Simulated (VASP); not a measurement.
A run of VASP 6.6.1 is set up as follows.

Contents of POSCAR:

```
Ga2O3
1.0
    0.0000000000      3.0390611527      0.0000000000
   -6.1278415757      1.5195305764     -0.0025325578
   -2.7768738538      0.0000000000     11.5299544698
Ga O
8 12
Direct
    0.0861202385      0.8277595231      0.8779384624
    0.0885721900      0.8228556200      0.3887787107
    0.9065239069      0.1869521863      0.5895407926
    0.9089758584      0.1820482832      0.1003810409
    0.6555048422      0.6889903157      0.6429890754
    0.6579567937      0.6840864126      0.1538293237
    0.3371393032      0.3257213937      0.8244901796
    0.3395912547      0.3208174905      0.3353304279
    0.1614947300      0.6770105399      0.5425553211
    0.1639466816      0.6721066368      0.0533955695
    0.8311494153      0.3377011694      0.9249239338
    0.8336013669      0.3327972663      0.4357641822
    0.1695083112      0.6609833776      0.7648134160
    0.1719602628      0.6560794744      0.2756536643
    0.8231358341      0.3537283318      0.7026658390
    0.8255877857      0.3488244287      0.2135060873
    0.4932049097      0.0135901806      0.6145007555
    0.4956568613      0.0086862775      0.1253410039
    0.4994392356      1.0011215287      0.8529784994
    0.5018911872      0.9962176256      0.3638187478
```

The input INCAR.step1:

```
SYSTEM = Ga2O3
  PREC = Accurate
  ENCUT = 520
  ISMEAR = 0
  SIGMA = 0.05
  LREAL = Auto
  LASPH = .TRUE.
  NELM = 100
  ISYM = 0
  NBANDS = 104
  GGA = PE
  ALGO = Normal
  EDIFF = 1E-4
  LWAVE = .TRUE.
  LCHARG = .FALSE.
  KPAR = 4
```

INCAR.step2

```
SYSTEM = Ga2O3
  PREC = Accurate
  ENCUT = 520
  EDIFF = 1E-6
  ISMEAR = 0
  SIGMA = 0.05
  LREAL = Auto
  LASPH = .TRUE.
  NELM = 100
  ALGO = Normal
  ISIF = 2
  LWAVE = .FALSE.
  LCHARG = .FALSE.
  METAGGA = R2SCAN
  LMIXTAU = .TRUE.
  ISYM = 0
  NBANDS = 104
  ISTART = 1
  KPAR = 4
```

KPOINTS

```
regular mesh
0
G
  8 4 2
  0 0 0
```

Potentials or basis: VASP PAW PBE potentials, release 64 (Ga_d, O).

Command:

```console
$ cat potpaw_PBE.64/Ga_d/POTCAR potpaw_PBE.64/O/POTCAR > POTCAR
$ cp INCAR.step1 INCAR
$ mpirun -np 4 vasp_std > vasp.out
$ cp INCAR.step2 INCAR
$ mpirun -np 4 vasp_std > vasp.out
```

(1) Predict the largest force.

(2) Estimate the pressure.

(3) What does it give for the band gap on the k mesh?

Answers

(1) 2.054 eV/Å.

(2) -1.5 GPa.

(3) 2.58 eV.

Caveat: the cell differs from its parent crystal (the distance across one plane changed); the stress differs along the axes, from -7 to 1 GPa; the PAW data sets were made with another functional, which shifts forces and pressure a little.

Timing: the r2SCAN single point behind this (20 atoms in its input) took 16 min of wall time on 4 MPI ranks of Intel Xeon Platinum 8259CL (Skylake/Cascade Lake). The host was shared with other jobs.
